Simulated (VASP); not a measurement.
# Cu8CO8 (a cell with a defect) in VASP: single point with PBEsol

Aim: the single point of Cu8CO8 (a cell with a defect) with PBEsol.

All numbers are computed with VASP 6.6.1; they aren't measurements. Logs are shortened: lines on timing, memory, paths and dates and some standing lists are left out, and cuts for length are marked.

## (1) The cell of the first run

The cell holds a defect, 17 atoms: a = 5.832 Å, b = 5.832 Å, c = 5.118 Å, α = 96.89°, β = 96.89°, γ = 73.29°.

## (2) Single point, PBEsol, collinear spin

Input file INCAR:

```
SYSTEM = Cu8CO8
PREC     = Accurate       ! precision mode
ENCUT    = 520            ! plane-wave cutoff, eV
EDIFF    = 1E-6           ! SCF threshold, eV
ISMEAR   = 0              ! smearing method
SIGMA    = 0.02           ! smearing width, eV
LREAL    = Auto         
LASPH    = .True.         ! aspherical terms in the spheres
NELM     = 150            ! most SCF steps
ALGO     = Normal         ! electronic algorithm
ISIF     = 2              ! what is computed and relaxed
LWAVE    = .False.        ! write WAVECAR
LCHARG   = .False.        ! write CHGCAR
ISPIN    = 2              ! spin polarisation
MAGMOM   = 0 0 0 0 0 0 0 0 0 0 0 0 0 0 0 0 1 ! initial moments
LORBIT   = 11             ! projections on sites
LMAXMIX  = 4              ! l up to which the mixer works
GGA      = PS             ! functional
NBANDS   = 88             ! bands
```

Input file KPOINTS:

```
Automatic mesh
0
Gamma
  2 2 2
  0 0 0
```

Input file POSCAR:

```
Cu8CO8
1.0
    4.6791000000     -3.4805000000      0.0000000000
    4.6791000000      3.4805000000      0.0000000000
   -0.7651990000      0.0000000000      5.0607770000
Cu O C
8 8 1
Direct
    0.0045909418      0.2293943467      0.0316319930
    0.2334267774      0.0024523893      0.5148030054
   -0.0133380614      0.7686105890     -0.0088643469
    0.2643151818      0.5057800452      0.5279185582
    0.4596164921      0.2587901766      0.0443778773
    0.7531696144     -0.0051574984      0.4756311580
    0.4899661439      0.7430021255     -0.0246026592
    0.7746432106      0.5157702687      0.4583532882
    0.2664181425      0.2278017556      0.3069924208
    0.2037425456      0.2573718463      0.7861088210
    0.2609319879      0.7378335726      0.2490093740
    0.1928317962      0.7993369762      0.7470638369
    0.7614009334      0.2210180606      0.2396415156
    0.7535000980      0.2970904590      0.7208132828
    0.7643975034      0.7332224181      0.2118699330
    0.7258026279      0.7903063374      0.7248036342
    0.5515771645      0.4100665315      0.7970895078
```

Potentials or basis: VASP PAW PBE potentials, release 64 (Cu, O, C).

Command:

```
$ cat potpaw_PBE.64/Cu/POTCAR potpaw_PBE.64/O/POTCAR potpaw_PBE.64/C/POTCAR > POTCAR
$ mpirun -np 1 vasp_std > vasp.out
```

OUTCAR:

```text
SYSTEM = Cu8CO8
   PREC = Accurate
   ENCUT = 520
   EDIFF = 1E-6
   ISMEAR = 0
   LREAL = Auto
   LASPH = .True.
   NELM = 150
   ISIF = 2
   ISPIN = 2
   LORBIT = 11
   GGA = PS

 ion  position               nearest neighbor table
   1  0.005  0.229  0.032-  10 1.86  13 1.89   9 1.95  14 2.02   5 2.70   3 2.70
   2  0.233  0.002  0.515-   9 1.85  12 1.85  10 1.89  11 1.91
   3  0.987  0.769  0.991-  15 1.89  12 1.89  16 1.90  11 1.93   1 2.70
   4  0.264  0.506  0.528-   9 1.86  12 1.90  17 2.03  11 2.08  10 2.20
   5  0.460  0.259  0.044-  17 1.84  10 1.87  13 1.88   9 1.91   1 2.70
   6  0.753  0.995  0.476-  16 1.90  15 1.90  13 1.91  14 2.04   8 2.75
   7  0.490  0.743  0.975-  15 1.88  12 1.94  17 2.00  11 2.06  16 2.08
   8  0.775  0.516  0.458-  15 1.88  13 1.95  16 1.95  14 2.00   6 2.75
   9  0.266  0.228  0.307-   2 1.85   4 1.86   5 1.91   1 1.95
  10  0.204  0.257  0.786-   1 1.86   5 1.87   2 1.89   4 2.20
  11  0.261  0.738  0.249-   2 1.91   3 1.93   7 2.06   4 2.08
  12  0.193  0.799  0.747-   2 1.85   3 1.89   4 1.90   7 1.94
  13  0.761  0.221  0.240-   5 1.88   1 1.89   6 1.91   8 1.95
  14  0.754  0.297  0.721-  17 1.26   8 2.00   1 2.02   6 2.04
  15  0.764  0.733  0.212-   8 1.88   7 1.88   3 1.89   6 1.90
  16  0.726  0.790  0.725-   6 1.90   3 1.90   8 1.95   7 2.08
  17  0.552  0.410  0.797-  14 1.26   5 1.84   7 2.00   4 2.03

  LATTYP: Found a base centered monoclinic cell.
 ALAT       =     9.3582000000
 B/A-ratio  =     0.7438396273
 C/A-ratio  =     0.5469320863
 COS(beta)  =    -0.1495025736

  Lattice vectors:

 A1 = (   4.6791000000,  -3.4805000000,   0.0000000000)
 A2 = (   4.6791000000,   3.4805000000,   0.0000000000)
 A3 = (  -0.7651990000,   0.0000000000,   5.0607770000)

Analysis of symmetry for initial positions (statically):
=====================================================================
 Subroutine PRICEL returns:
 Original cell was already a primitive cell.

 Routine SETGRP: Setting up the symmetry group for a
 base centered monoclinic supercell.

 Subroutine GETGRP returns: Found  1 space group operations
 (whereof  1 operations were pure point group operations)
 out of a pool of  4 trial point group operations.

The static configuration has the point symmetry C_1 .

Analysis of symmetry for dynamics (positions and initial velocities):
=====================================================================
 Subroutine PRICEL returns:
 Original cell was already a primitive cell.

 Routine SETGRP: Setting up the symmetry group for a
 base centered monoclinic supercell.

 Subroutine GETGRP returns: Found  1 space group operations
 (whereof  1 operations were pure point group operations)
 out of a pool of  4 trial point group operations.

The dynamic configuration has the point symmetry C_1 .

Analysis of structural, dynamic, and magnetic symmetry:
=====================================================================
 Subroutine PRICEL returns:
 Original cell was already a primitive cell.

 Routine SETGRP: Setting up the symmetry group for a
 base centered monoclinic supercell.

 Subroutine GETGRP returns: Found  1 space group operations
 (whereof  1 operations were pure point group operations)
 out of a pool of  4 trial point group operations.

The overall configuration has the point symmetry C_1 .

 Subroutine INISYM returns: Found  1 space group operations
 (whereof  1 operations are pure point group operations),
 and found     1 'primitive' translations

----------------------------------------------------------------------------------------

                                     Primitive cell

  volume of cell :     164.8357

  direct lattice vectors                    reciprocal lattice vectors
     4.679100000 -3.480500000  0.000000000     0.106858156 -0.143657520  0.016157154
     4.679100000  3.480500000  0.000000000     0.106858156  0.143657520  0.016157154
    -0.765199000  0.000000000  5.060777000     0.000000000  0.000000000  0.197598116

  length of vectors
     5.831625593  5.831625593  5.118299850     0.179769860  0.179769860  0.197598116

  position of ions in fractional coordinates (direct lattice)
     0.004590942  0.229394347  0.031631993
     0.233426777  0.002452389  0.514803005
     0.986661939  0.768610589  0.991135653
[... 78 lines left out ...]
   NGXF,Y,Z  is equivalent  to a cutoff of  27.37, 27.37, 25.98 a.u.
 SYSTEM =  Cu8CO8
   PREC   = accura    normal or accurate (medium, high low for compatibility)
   ISTART =      0    job   : 0-new  1-cont  2-samecut
   ICHARG =      2    charge: 1-file 2-atom 10-const
   ISPIN  =      2    spin polarized calculation?
   LNONCOLLINEAR =      F non collinear calculations
   LSORBIT =      F    spin-orbit coupling
   LASPH  =      T    aspherical Exc in radial PAW
   ENCUT  =  520.0 eV  38.22 Ry    6.18 a.u.  10.84 10.84  9.52*2*pi/ulx,y,z
   NELM   =    150;   NELMIN=  2; NELMDL= -5     # of ELM steps
   EDIFF  = 0.1E-05   stopping-criterion for ELM
   LREAL  =      T    real-space projection
   EDIFFG = 0.1E-04   stopping-criterion for IOM
   NSW    =      0    number of steps for IOM
   IBRION =     -1    ionic relax: 0-MD 1-quasi-New 2-CG
   NFREE  =      0    steps in history (QN), initial steepest desc. (CG)
   ISIF   =      2    stress and relaxation
   ISYM   =      2    0-nonsym 1-usesym 2-fastsym
   POTIM  = 0.5000    time-step for ionic-motion
   TEBEG  =    0.0;   TEEND  =   0.0 temperature during run
   PSTRESS=    0.0 pullay stress
   NELECT =     140.0000    total number of electrons
   NUPDOWN=      -1.0000    fix difference up-down
   EMIN   =  10.00;   EMAX   =-10.00  energy-range for DOS
   EFERMI =   0.00;   METHOD = LEGACY
   ISMEAR =     0;   SIGMA  =   0.02  broadening in eV -4-tet -1-fermi 0-gaus
   EFERMI_NEDOS =   21; number of points for ismear=-14 and -15
   IALGO  =     38    algorithm
   IMIX   =      4    mixing-type and parameters
     AMIX     =   0.40;   BMIX     =  1.00
     AMIX_MAG =   1.60;   BMIX_MAG =  1.00
  volume/ion in A,a.u.               =       9.70        65.43
  Fermi-wavevector in a.u.,A,eV,Ry     =   1.550364  2.929764 32.703369  2.403630
  Thomas-Fermi vector in A             =   2.655038
   LORBIT       =     11    0 simple, 1 ext, 2 COOP (PROOUT), +10 PAW based schemes
   GGA     = PS    functional components
   LHFCALC =     F    Hartree Fock is set to
   AEXX    =    0.0000 exact exchange contribution
   IVDW    =     0    specifies the selected vdW correction
   LEPSILON=     F    determine dielectric tensor
   LRPA    =     F    only Hartree local field effects (RPA)
 spin polarized calculation
 Gauss-broadening in eV      SIGMA  =   0.02
  energy-cutoff  :      520.00
  volume of cell :      164.84
 maximum number of plane-waves:      4470
 NGX is ok and might be reduce to    48

 number of electron     139.9999988 magnetization       0.0016428

 number of electron     139.9999988 magnetization      -0.0000830

 Free energy of the ion-electron system (eV)
  ---------------------------------------------------
  ext. energy  EPLUGINS =         0.00000000
  ---------------------------------------------------
  free energy    TOTEN  =       -92.16318335 eV

  energy without entropy =      -92.16317037  energy(sigma->0) =      -92.16317686

 E-fermi :   6.1270     XC(G=0): -12.2919

 val. band max:        6.0803392636   @ k =   0.5000  -0.0000   0.5000
 cond. band min:       6.1733952763   @ k =   0.0000   0.0000   0.0000
 fundamental gap:      0.0930560127
 Fermi energy:         6.1269947212

 spin component 1

 k-point     1 :       0.0000    0.0000    0.0000
  band No.  band energies     occupation
      1     -17.8249      1.00000
      2     -13.9485      1.00000
      3     -13.4027      1.00000
      4     -13.1499      1.00000
      5     -12.7691      1.00000
      6     -12.4820      1.00000
[... 669 lines left out ...]
     81      11.9344      0.00000
     82      12.4476      0.00000
 Fermi energy:         6.1269947212

 spin component 2

 k-point     1 :       0.0000    0.0000    0.0000
  band No.  band energies     occupation
      1     -17.8249      1.00000
      2     -13.9485      1.00000
      3     -13.4027      1.00000
      4     -13.1498      1.00000
      5     -12.7691      1.00000
      6     -12.4820      1.00000
[... 669 lines left out ...]
     81      11.9344      0.00000
     82      12.4476      0.00000
 [bands above 82 left out]

------------------------ aborting loop because EDIFF is reached ----------------------------------------

  FORCE on cell =-STRESS in cart. coord.  units (eV):
  Direction    XX          YY          ZZ          XY          YZ          ZX
  --------------------------------------------------------------------------------------
  -------------------------------------------------------------------------------------
  Total       12.8985596     11.9984713     12.9975534     -1.4723300      0.3785450     -2.5502687
  in kB      125.3720233    116.6233029    126.3342283    -14.3108223      3.6793998    -24.7882216
  external PRESSURE =     122.7765182 kB  Pullay stress =       0.0000000 kB

 VOLUME and BASIS-vectors are now :
 -----------------------------------------------------------------------------
  energy-cutoff  :      520.00
  volume of cell :      164.84
      direct lattice vectors                 reciprocal lattice vectors
     4.679100000 -3.480500000  0.000000000     0.106858156 -0.143657520  0.016157154
     4.679100000  3.480500000  0.000000000     0.106858156  0.143657520  0.016157154
    -0.765199000  0.000000000  5.060777000     0.000000000  0.000000000  0.197598116

 POSITION                                       TOTAL-FORCE (eV/Angst)
 -----------------------------------------------------------------------------------
      1.07064      0.78243      0.16008        -0.005930     -0.011396     -0.000005
      0.70978     -0.80391      2.60530         0.006491     -0.011022      0.001282
      7.45468     -0.75893      5.01592         0.004311     -0.014444      0.007260
      3.19939      0.84042      2.67168        -0.013230      0.001214      0.007130
      3.32754     -0.69898      0.22459        -0.040270     -0.015933      0.054953
      7.81517      0.84114      2.40706         0.024815      0.020468      0.016049
[... 9 lines left out ...]
      6.53941      0.22451      3.66807        -0.037112      0.030055      0.010145
      3.88969     -0.49253      4.03389        -0.101584      0.341640      0.084821
 -----------------------------------------------------------------------------------
    total drift:                               -0.001837     -0.013282      0.001140

  FREE ENERGIE OF THE ION-ELECTRON SYSTEM (eV)
  ---------------------------------------------------
  free  energy   TOTEN  =       -92.1631833528 eV

  energy  without entropy=      -92.1631703739  energy(sigma->0) =      -92.16317686

 total charge

# of ion       s       p       d       tot
------------------------------------------
    1        0.406   0.423   9.209  10.038
    2        0.436   0.498   9.131  10.065
    3        0.420   0.462   9.141  10.023
    4        0.417   0.450   9.147  10.014
    5        0.474   0.538   9.165  10.178
    6        0.395   0.410   9.193   9.997
[... 9 lines left out ...]
   16        1.573   3.372   0.000   4.944
   17        0.933   1.518   0.000   2.451
--------------------------------------------------
tot         16.877  32.464  73.328 122.669

 magnetization (x)

# of ion       s       p       d       tot
------------------------------------------
    1       -0.000  -0.000  -0.000  -0.000
    2       -0.000  -0.000   0.000   0.000
    3       -0.000  -0.000  -0.000  -0.000
    4       -0.000  -0.000   0.000   0.000
    5       -0.000  -0.000   0.000   0.000
    6       -0.000  -0.000  -0.000  -0.000
[... 9 lines left out ...]
   16       -0.000   0.000   0.000   0.000
   17        0.000   0.000   0.000   0.000
--------------------------------------------------
tot         -0.000   0.000  -0.000  -0.000
```

Run time: 16 min. Hardware: 1 thread of AMD EPYC 7R43 (Zen 3), shared host; peak memory 0.39 GiB.

What came out:

```
Free energy                                           : -92.1632 eV
Pressure                                              : 12.3 GPa
Largest force                                         : 0.372 eV/Å
Band gap on the k mesh                                : zero (filled and empty bands overlap)
Net moment                                            : 0.00 μB per cell
Valence electrons inside the program's atomic spheres : Cu 10.04, 10.06, 10.02, 10.01, 10.18, 10.00, 9.99 (each value once); O 4.99, 4.96, 4.92, 5.14, 4.98, 4.94 (each value once); C 2.45
```

Forces on the atoms (eV/Å):
```
Cu  -0.006 -0.011  0.000
Cu   0.006 -0.011  0.001
Cu   0.004 -0.014  0.007
Cu  -0.013  0.001  0.007
Cu  -0.040 -0.016  0.055
Cu   0.025  0.020  0.016
Cu  -0.003  0.033 -0.018
Cu  -0.015 -0.028  0.011
O    0.006 -0.010 -0.046
O    0.040  0.050 -0.058
O   -0.012 -0.040  0.001
O    0.005  0.039  0.020
O    0.024 -0.027  0.007
O    0.111 -0.339 -0.108
O    0.006 -0.018  0.009
O   -0.037  0.030  0.010
C   -0.102  0.342  0.085
```

Levels at points of the mesh, in eV from the Fermi level:
Spin up:
```
           k point  band 68  band 69  band 70  band 71  band 72  band 73
(0.00, 0.00, 0.00)    -0.51     0.05     0.17     0.29     0.34     0.99
(0.50, 0.00, 0.00)    -0.35    -0.15     0.18     0.37     0.43     0.79
(0.00, 0.50, 0.00)    -0.34    -0.27     0.08     0.46     0.50     0.86
(0.50, 0.50, 0.00)    -0.53    -0.37    -0.09     0.31     0.43     0.89
(0.00, 0.00, 0.50)    -0.44    -0.39    -0.11     0.17     0.41     0.64
(0.50, 0.00, 0.50)    -0.49    -0.31    -0.29    -0.05     0.15     0.47
(0.00, 0.50, 0.50)    -0.63    -0.25    -0.16    -0.06     0.09     0.50
(0.50, 0.50, 0.50)    -0.81    -0.65    -0.48    -0.33    -0.13     0.33
```
Spin down:
| k point | band 67 | band 68 | band 69 | band 70 | band 71 | band 72 | band 73 | band 74 |
| --- | --- | --- | --- | --- | --- | --- | --- | --- |
| (0.00, 0.00, 0.00) | -0.79 | -0.51 | 0.05 | 0.17 | 0.29 | 0.34 | 0.99 | 1.15 |
| (0.50, 0.00, 0.00) | -0.84 | -0.35 | -0.15 | 0.18 | 0.37 | 0.43 | 0.79 | 1.30 |
| (0.00, 0.50, 0.00) | -0.94 | -0.34 | -0.27 | 0.08 | 0.46 | 0.50 | 0.86 | 1.28 |
| (0.50, 0.50, 0.00) | -0.81 | -0.53 | -0.37 | -0.09 | 0.31 | 0.43 | 0.89 | 1.36 |
| (0.00, 0.00, 0.50) | -0.61 | -0.44 | -0.39 | -0.11 | 0.17 | 0.41 | 0.64 | 1.12 |
| (0.50, 0.00, 0.50) | -0.83 | -0.49 | -0.31 | -0.29 | -0.05 | 0.15 | 0.47 | 1.61 |
| (0.00, 0.50, 0.50) | -1.02 | -0.63 | -0.25 | -0.16 | -0.06 | 0.09 | 0.50 | 1.41 |
| (0.50, 0.50, 0.50) | -0.93 | -0.81 | -0.65 | -0.48 | -0.33 | -0.13 | 0.33 | 1.68 |

Caveat: the k points lie up to 0.62 Å⁻¹ apart, too coarse for converged energies and pressures of a metal; the PAW data sets were made with another functional, which shifts forces and pressure a little; semilocal functionals often make such compounds metallic where correlation or magnetic order opens a gap, which also shifts bond lengths.

The gap in the log of VASP goes by the Fermi energy; the results here count the filled bands.